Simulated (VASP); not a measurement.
A run of VASP 6.6.1:

File INCAR:

```
ALGO = Normal
EDIFF = 1E-7
EDIFFG = -0.03
ENCUT = 600
GGA = PS
IBRION = 2
ISIF = 8
ISMEAR = 1
LASPH = T
LCHARG = F
LREAL = F
LWAVE = F
NELM = 60
NSW = 80
PREC = Accurate
SIGMA = 0.1
```

File KPOINTS:

```
k-points
0
Gamma
  4 4 4
```

The input POSCAR:

```
Lu
1.0
    4.9000000000      0.0000000000      0.0000000000
    0.0000000000      4.9000000000      0.0000000000
    0.0000000000      0.0000000000      4.9000000000
Lu
4
Direct
    0.0000000000      0.0000000000      0.0000000000
    0.0000000000      0.5000000000      0.5000000000
    0.5000000000      0.0000000000      0.5000000000
    0.5000000000      0.5000000000      0.0000000000
```

Potentials or basis: VASP PAW PBE potentials, release 64 (Lu).

Command:

```sh
$ cat potpaw_PBE.64/Lu/POTCAR > POTCAR
$ mpirun -np 1 vasp_std > vasp.out
```

Hardware: 1 thread of AMD EPYC 9R45 96-Core Processor (Zen 5), on a shared host.

Estimate the wall time of this run.

It took 2.9 min on 1 thread of AMD EPYC 9R45 96-Core Processor (Zen 5) (shared host), peak memory 0.24 GiB. Counts: scf iterations 42, k points 10, ion steps 3.
